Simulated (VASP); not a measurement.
Wanted: the native input for a VASP 6.6.1 run.

```yaml
Task: single point
Functional: PBE
Potentials_or_basis: VASP PAW PBE potentials, release 64 (Y_sv, N)
Cutoff: 520 eV
k_mesh: 8 × 8 × 8
Occupations: fermi-dirac, width 0.02 eV
Spin: no spin polarisation
Dipole_correction: no
Further_INCAR_settings: ALGO = Normal; EDIFF = 1e-07; NBANDS = 15
```

The structure of YN lies in POSCAR:

```
YN
1.0
    0.0000000000      2.6337218759      2.7164207428
    2.6337218759      0.0000000000      2.7164207428
    2.6337218759      2.6337218759      0.0000000000
Y N
1 1
Direct
    0.0000000000      0.0000000000      0.0000000000
    0.2500000000      0.2500000000      0.2500000000
```

This cell differs from its parent crystal: uniaxial z strain +3.1%.

One way to write it, as run:

INCAR

```
SYSTEM = YN
  PREC = Accurate
  ENCUT = 520
  EDIFF = 1E-7
  ISMEAR = -1
  SIGMA = 0.02
  LREAL = .FALSE.
  LASPH = .TRUE.
  NELM = 100
  ALGO = Normal
  ISIF = 2
  LWAVE = .FALSE.
  LCHARG = .FALSE.
  GGA = PE
  NBANDS = 15
```

KPOINTS

```
regular mesh
0
G
  8 8 8
  0 0 0
```

Potentials or basis: VASP PAW PBE potentials, release 64 (Y_sv, N).

Run with:

```bash
$ cat potpaw_PBE.64/Y_sv/POTCAR potpaw_PBE.64/N/POTCAR > POTCAR
$ mpirun -np 1 vasp_std > vasp.out
```

Results of the run:

The pressure is -2.8 GPa. The band gap on the k mesh is 1.95 eV (least direct gap 2.14 eV).

Caveat: the cell differs from its parent crystal (uniaxial z strain +3.1%); the structure was generated, so it needn't be the stable form of YN.

It took 33 s on 1 thread of AMD EPYC 7R13 Processor (Zen 3), on a shared host, peak memory 0.16 GiB.
